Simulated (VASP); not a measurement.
# CdSe (Fm-3m) in VASP: further runs, part 3 of 3

VASP 6.6.1. The steps go on from the part before.

## Step 6: Single point, r2SCAN (volume scaled by 1.040)

Input file POSCAR:

```
CdSe
1.0
    0.0000000000      2.8800997281      2.8800997281
    2.8800997281      0.0000000000      2.8800997281
    2.8800997281      2.8800997281      0.0000000000
Cd Se
1 1
Direct
    0.0000000000      0.0000000000      0.0000000000
    0.5000000000      0.5000000000      0.5000000000
```

Input file INCAR.step1:

```
  ALGO = Normal
  EDIFF = 1E-4
  ENCUT = 520
  GGA = PE
  ISMEAR = 0
  LASPH = T
  LCHARG = F
  LREAL = F
  LWAVE = T
  NBANDS = 16
  NELM = 100
  PREC = Accurate
  SIGMA = 0.05
```

Input file INCAR.step2:

```
  ALGO = Normal
  EDIFF = 1E-6
  ENCUT = 520
  ISIF = 2
  ISMEAR = 0
  ISTART = 1
  LASPH = T
  LCHARG = F
  LMIXTAU = T
  LREAL = F
  LWAVE = F
  METAGGA = R2SCAN
  NBANDS = 16
  NELM = 100
  PREC = Accurate
  SIGMA = 0.05
```

Input file KPOINTS:

```
k-points
0
Gamma
  10 10 10
```

Potentials or basis: VASP PAW PBE potentials, release 64 (Cd, Se).

Launch:

```console
> cat potpaw_PBE.64/Cd/POTCAR potpaw_PBE.64/Se/POTCAR > POTCAR
> cp INCAR.step1 INCAR
> mpirun -np 1 vasp_std > vasp.out
> cp INCAR.step2 INCAR
> mpirun -np 1 vasp_std > vasp.out
```

OUTCAR:

```text
EDIFF = 1E-6
   ENCUT = 520
   ISIF = 2
   ISMEAR = 0
   ISTART = 1
   LASPH = T
   LREAL = F
   METAGGA = R2SCAN
   NELM = 100
   PREC = Accurate

 ion  position               nearest neighbor table
   1  0.000  0.000  0.000-   2 2.88   2 2.88   2 2.88   2 2.88   2 2.88   2 2.88
   2  0.500  0.500  0.500-   1 2.88   1 2.88   1 2.88   1 2.88   1 2.88   1 2.88

  LATTYP: Found a face centered cubic cell.
 ALAT       =     5.7601994562

  Lattice vectors:

 A1 = (   0.0000000000,   2.8800997281,   2.8800997281)
 A2 = (   2.8800997281,   0.0000000000,   2.8800997281)
 A3 = (   2.8800997281,   2.8800997281,   0.0000000000)

Analysis of symmetry for initial positions (statically):
=====================================================================
 Subroutine PRICEL returns:
 Original cell was already a primitive cell.

 Routine SETGRP: Setting up the symmetry group for a
 face centered cubic supercell.

 Subroutine GETGRP returns: Found 48 space group operations
 (whereof 48 operations were pure point group operations)
 out of a pool of 48 trial point group operations.

The static configuration has the point symmetry O_h .

Analysis of symmetry for dynamics (positions and initial velocities):
=====================================================================
 Subroutine PRICEL returns:
 Original cell was already a primitive cell.

 Routine SETGRP: Setting up the symmetry group for a
 face centered cubic supercell.

 Subroutine GETGRP returns: Found 48 space group operations
 (whereof 48 operations were pure point group operations)
 out of a pool of 48 trial point group operations.

The dynamic configuration has the point symmetry O_h .

 Subroutine INISYM returns: Found 48 space group operations
 (whereof 48 operations are pure point group operations),
 and found     1 'primitive' translations

----------------------------------------------------------------------------------------

[... 111 lines left out ...]
     AMIX     =   0.40;   BMIX     =  1.00
     AMIX_MAG =   1.60;   BMIX_MAG =  1.00
  volume/ion in A,a.u.               =      23.89       161.22
  Fermi-wavevector in a.u.,A,eV,Ry     =   1.182356  2.234328 19.020468  1.397965
  Thomas-Fermi vector in A             =   2.318611
   LORBIT       =      0    0 simple, 1 ext, 2 COOP (PROOUT), +10 PAW based schemes
   METAGGA = R2SCAN    functional components
   LHFCALC =     F    Hartree Fock is set to
   AEXX    =    0.0000 exact exchange contribution
   IVDW    =     0    specifies the selected vdW correction
   LEPSILON=     F    determine dielectric tensor
   LRPA    =     F    only Hartree local field effects (RPA)
 non-spin polarized calculation
 Gauss-broadening in eV      SIGMA  =   0.05
  energy-cutoff  :      520.00
  volume of cell :       47.78
 maximum number of plane-waves:      1307
   NGX = 15   NGY = 15   NGZ = 15

 number of electron      18.0000008 magnetization

 Free energy of the ion-electron system (eV)
  ---------------------------------------------------
  ext. energy  EPLUGINS =         0.00000000
  ---------------------------------------------------
  free energy    TOTEN  =       -35.69293429 eV

  energy without entropy =      -35.69254881  energy(sigma->0) =      -35.69274155

 E-fermi :   1.9704     XC(G=0): -10.4699

 val. band max:        1.9377508534   @ k =   0.5000   0.5000   0.0000
 cond. band min:       2.4545602993   @ k =   0.4000   0.4000   0.0000
 fundamental gap:      0.5168094459
 Fermi energy:         1.9704178948

 k-point     1 :       0.0000    0.0000    0.0000
  band No.  band energies     occupation
      1     -11.3114      2.00000
      2      -6.2335      2.00000
      3      -6.2335      2.00000
      4      -6.2189      2.00000
      5      -6.2188      2.00000
      6      -6.2188      2.00000
[... 433 lines left out ...]
      3      -6.2087      2.00000
      4      -6.1244      2.00000
      5      -6.0815      2.00000
      6      -6.0233      2.00000
[... 8 lines left out ...]
     15      16.1801      0.00000
     16      17.1338      0.00000

 [... further k-points ...]

------------------------ aborting loop because EDIFF is reached ----------------------------------------

  FORCE on cell =-STRESS in cart. coord.  units (eV):
  Direction    XX          YY          ZZ          XY          YZ          ZX
  --------------------------------------------------------------------------------------
  -------------------------------------------------------------------------------------
  Total       -0.6489885     -0.6489885     -0.6489885      0.0000000      0.0000000     -0.0000000
  in kB      -21.7618083    -21.7618083    -21.7618083      0.0000000      0.0000000     -0.0000000
  external PRESSURE =     -21.7618083 kB  Pullay stress =       0.0000000 kB

 VOLUME and BASIS-vectors are now :
 -----------------------------------------------------------------------------
  energy-cutoff  :      520.00
  volume of cell :       47.78
      direct lattice vectors                 reciprocal lattice vectors
     0.000000000  2.880099728  2.880099728    -0.173605100  0.173605100  0.173605100
     2.880099728  0.000000000  2.880099728     0.173605100 -0.173605100  0.173605100
     2.880099728  2.880099728  0.000000000     0.173605100  0.173605100 -0.173605100

 POSITION                                       TOTAL-FORCE (eV/Angst)
 -----------------------------------------------------------------------------------
      0.00000      0.00000      0.00000        -0.000000      0.000000     -0.000000
      2.88010      2.88010      2.88010         0.000000      0.000000      0.000000
 -----------------------------------------------------------------------------------
    total drift:                               -0.000000      0.000000      0.000000

  FREE ENERGIE OF THE ION-ELECTRON SYSTEM (eV)
  ---------------------------------------------------
  free  energy   TOTEN  =       -35.6929342908 eV

  energy  without entropy=      -35.6925488095  energy(sigma->0) =      -35.69274155
```

OUTCAR.step1:

```text
EDIFF = 1E-4
   ENCUT = 520
   GGA = PE
   ISMEAR = 0
   LASPH = T
[... 676 lines left out ...]
 -----------------------------------------------------------------------------------
      0.00000      0.00000      0.00000        -0.000000      0.000000      0.000000
      2.88010      2.88010      2.88010         0.000000     -0.000000     -0.000000
 -----------------------------------------------------------------------------------
    total drift:                               -0.000000      0.000000      0.000000

  FREE ENERGIE OF THE ION-ELECTRON SYSTEM (eV)
  ---------------------------------------------------
  free  energy   TOTEN  =        -5.2029710475 eV

  energy  without entropy=       -5.2023873701  energy(sigma->0) =       -5.20267921
```

OSZICAR.step1:

```text
N       E                     dE             d eps       ncg     rms          rms(c)
DAV:   1     0.106585311507E+03    0.10659E+03   -0.90405E+03  1528   0.103E+03
DAV:   2    -0.186330291706E+01   -0.10845E+03   -0.10096E+03  1824   0.252E+02
DAV:   3    -0.562490692290E+01   -0.37616E+01   -0.37558E+01  1768   0.484E+01
DAV:   4    -0.563644201217E+01   -0.11535E-01   -0.11535E-01  1904   0.274E+00
DAV:   5    -0.563649457931E+01   -0.52567E-04   -0.52567E-04  1808   0.159E-01    0.523E+00
DAV:   6    -0.522981482629E+01    0.40668E+00   -0.60954E-01  1960   0.891E+00    0.449E+00
DAV:   7    -0.520354557608E+01    0.26269E-01   -0.12279E-01  1728   0.245E+00    0.212E+00
DAV:   8    -0.520298701670E+01    0.55856E-03   -0.12392E-02  1704   0.130E+00    0.224E-01
DAV:   9    -0.520295647378E+01    0.30543E-04   -0.11203E-03  1880   0.396E-01    0.402E-02
DAV:  10    -0.520297104748E+01   -0.14574E-04   -0.13169E-04  1224   0.147E-01
   1 F= -.52029710E+01 E0= -.52026792E+01  d E =-.583677E-03
```

Run time: 3.9 min. Hardware: 1 thread of Intel Xeon 8259CL, shared host; peak memory 0.19 GiB.

What came out:

- Free energy: -35.6929 eV
- Pressure: -2.2 GPa

Levels at points of the mesh, in eV from the Fermi level:
```csv
k point,band 6,band 7,band 8,band 9,band 10,band 11,band 12,band 13
"(0.00, 0.00, 0.00)",-8.19,-0.63,-0.63,-0.63,0.63,9.12,9.12,9.12
"(0.50, 0.00, 0.00)",-8.06,-4.94,-0.09,-0.09,3.55,5.78,5.78,6.43
"(0.50, 0.50, 0.00)",-7.50,-4.10,-2.07,-2.07,-0.03,5.86,10.44,11.07
```

Caveat: the PAW data sets were made with another functional, which shifts forces and pressure a little.

## Step 7: The runs side by side

```csv
cell,gap on the mesh (eV),pressure (GPa)
"a = 3.852 Å, angles 60.0°, 2 atoms",none,12.7
"a = 3.910 Å, angles 60.0°, 2 atoms",none,7.6
"a = 3.966 Å, angles 60.0°, 2 atoms",none,3.6
"a = 4.020 Å, angles 60.0°, 2 atoms",-,0.4
"a = 4.073 Å, angles 60.0°, 2 atoms",-,-2.2
```

Alike in all rows: task single point; level r2SCAN; potentials or basis VASP PAW PBE potentials, release 64 (Cd, Se); no spin polarisation; k mesh 10 × 10 × 10; cutoff (eV) 520; smearing gaussian 0.05 eV.

Caveats: the PAW data sets were made with another functional, which shifts forces and pressure a little.

Absolute energies hang on the potentials; compare differences alone.
